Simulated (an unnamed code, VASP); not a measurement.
CdTeH2 in VASP and in the unnamed code

The input INCAR:

```
SYSTEM = CdTeH2
PREC = Accurate
ENCUT = 400
EDIFF = 1E-6
ISMEAR = 0
SIGMA = 0.05
LREAL = .FALSE.
LASPH = .TRUE.
NELM = 120
ALGO = Normal
ISIF = 2
LWAVE = .FALSE.
LCHARG = .FALSE.
LDIPOL = .TRUE.
IDIPOL = 3
DIPOL = 0.5 0.5 0.307
GGA = PE
IVDW = 12
NBANDS = 18
GGA_COMPAT = .FALSE.
NELMDL = -8
```

File KPOINTS:

```
regular mesh
0
G
  6 6 1
  0 0 0
```

POSCAR

```
CdTeH2
1.0
    4.6795477151      0.0000000000      0.0000000000
   -2.3397738575      4.0526071995      0.0000000000
    0.0000000000      0.0000000000     18.5299487853
Cd Te H
1 1 2
Direct
    0.3333333333      0.6666666667      0.2444663414
    0.6666666667      0.3333333333      0.2158667596
   -0.0566918995      0.0566918995      0.3847797351
    0.0566918995     -0.0566918995      0.3847797351
```

Input for the unnamed code:

```yaml
crystal:
  lattice:
    - [4.6795477151, 0.0, 0.0]
    - [-2.3397738575, 4.0526071995, 0.0]
    - [0.0, 0.0, 18.5299487853]
  atoms:
    - { symbol: Cd, position: [0.3333333333, 0.6666666667, 0.2444663414] }
    - { symbol: Te, position: [0.6666666667, 0.3333333333, 0.2158667596] }
    - { symbol: H, position: [-0.0566918995, 0.0566918995, 0.3847797351] }
    - { symbol: H, position: [0.0566918995, -0.0566918995, 0.3847797351] }
basis:
  ecutwfc: 420
kpoints:
  mp_grid: { grid: [6, 6, 1] }
hamiltonian:
  xc: pbe
  pseudopotentials: { kind: paw, paw: { folder: soft_1 } }
  dispersion: d3bj
scf:
  occupations: { method: gaussian, width: 0.05 }
output:
  forces: true
  eigenvalues: true
efield:
  axis: 3
  dipole_correction: true
  ramp_width: 0.04
```

Alike in both runs: task single point; functional PBE; dispersion D3(BJ); k mesh 6 × 6 × 1; occupations gaussian, width 0.05 eV; no spin polarisation.

|  | VASP | unnamed code |
| --- | --- | --- |
| version | VASP 6.6.1 | unnamed code |
| potentials or method | VASP PAW PBE potentials, release 64 (Cd, Te, H), cutoff 400 eV | scalar-relativistic, plane waves, PAW |
| valence electrons in the cell | 20 | 38 |

VASP gave:

| Property | Result |
| --- | --- |
| gap on the k mesh at the Fermi level (eV) | 1.31 |
| least direct gap on the mesh (eV) | 1.31 |
| rms of the force components (eV/Å) | 1.347 |

Task: What did the unnamed code give for the same quantities?

Result: gap on the k mesh at the Fermi level (eV): 1.32; least direct gap on the mesh (eV): 1.32; rms of the force components (eV/Å): 1.364.

Atom by atom the forces differ by 0.017 eV/Å (rms over components). VASP's potentials hold 20 valence electrons a cell and the unnamed code's 38, so a difference there can come from the potentials and not from the codes.

Neither program's run includes spin-orbit coupling.

Time and hardware:

- unnamed code: 12 s of wall time on 1 thread of an Intel Xeon Platinum 8259CL (Skylake/Cascade Lake), started by `dft run input.yaml --threads 1 --pin off --max-ram 3072MiB --backend cpu --events-out ev --progress --plain --runs-dir out`.

Each run was timed once on a host shared with other jobs, which can slow it. A time includes anything else that the run computed. The unnamed code was a development build.
